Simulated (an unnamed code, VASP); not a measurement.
# HOs in VASP and in the unnamed code

File INCAR:

```
PREC = Accurate
ENCUT = 600
EDIFF = 1E-7
ISMEAR = 0
SIGMA = 0.1
LREAL = F
LASPH = T
NELM = 60
ALGO = Normal
ISIF = 3
LWAVE = F
LCHARG = F
GGA = PE
IBRION = 2
NSW = 100
EDIFFG = -0.01
```

Contents of KPOINTS:

```
Automatic mesh
0
Gamma
  24 24 24
```

Contents of POSCAR:

```
HOs
1.0
    0.0000000000      2.0218347884      2.0218347884
    2.0218347884      0.0000000000      2.0218347884
    2.0218347884      2.0218347884      0.0000000000
H Os
1 1
Direct
    0.0000000000      0.0000000000      0.0000000000
    0.5000000000      0.5000000000      0.5000000000
```

Input for the unnamed code:

```yaml
crystal:
  lattice:
    - [0.0, 2.0218347884, 2.0218347884]
    - [2.0218347884, 0.0, 2.0218347884]
    - [2.0218347884, 2.0218347884, 0.0]
  atoms:
    - { symbol: H, position: [0.0, 0.0, 0.0] }
    - { symbol: Os, position: [0.5, 0.5, 0.5] }
basis:
  ecutwfc: 420
kpoints:
  mp_grid: { grid: [24, 24, 24] }
hamiltonian:
  xc: pbe
scf:
  occupations: { method: gaussian, width: 0.1 }
output:
  forces: true
  stress: true
  eigenvalues: true
relax:
  adjacent_minimum: "off"
  f_tol: 0.01
  max_steps: 80
  cell: { stress_tol: 0.05 }
```

Alike in both runs: task relaxation of cell and atoms; functional PBE; k mesh 24 × 24 × 24; occupations gaussian, width 0.1 eV; no spin polarisation.

|  | VASP | unnamed code |
| --- | --- | --- |
| version | VASP 6.6.1 | unnamed code |
| potentials or method | VASP PAW PBE potentials, release 64 (H, Os) | scalar-relativistic, plane waves, PAW |
| plane-wave cutoff (eV) | 600 | 420 |
| valence electrons in the cell | 9 | 17 |

The unnamed code gave:

```
gap on the k mesh at the Fermi level, each at its own relaxed structure (eV)  : none
relaxed volume (Å³/atom)                                                      : 8.25
relaxed length of the cell vector where the two differ most in proportion (Å) : 2.858
```

Problem. Which values does VASP return?

Solution. gap on the k mesh at the Fermi level, each at its own relaxed structure (eV): none; relaxed volume (Å³/atom): 8.28; relaxed length of the cell vector where the two differ most in proportion (Å): 2.861.

A gap of «none» marks a metal or a gap that the smearing closes. VASP's potentials hold 9 valence electrons a cell and the unnamed code's 17, so a difference there can come from the potentials and not from the codes.

Neither program's run includes spin-orbit coupling.

Run times:

- unnamed code: 17 s of wall time on 1 thread of an Arm Neoverse V2, started by `dft run input.yaml --threads 1 --pin off --max-ram 2560MiB --backend cpu --events-out ev --progress --plain --runs-dir out`.

Each run was timed once on a shared host, so it is rough. The unnamed code's time covers its whole relaxation, of 4 steps. The unnamed code was a development build.
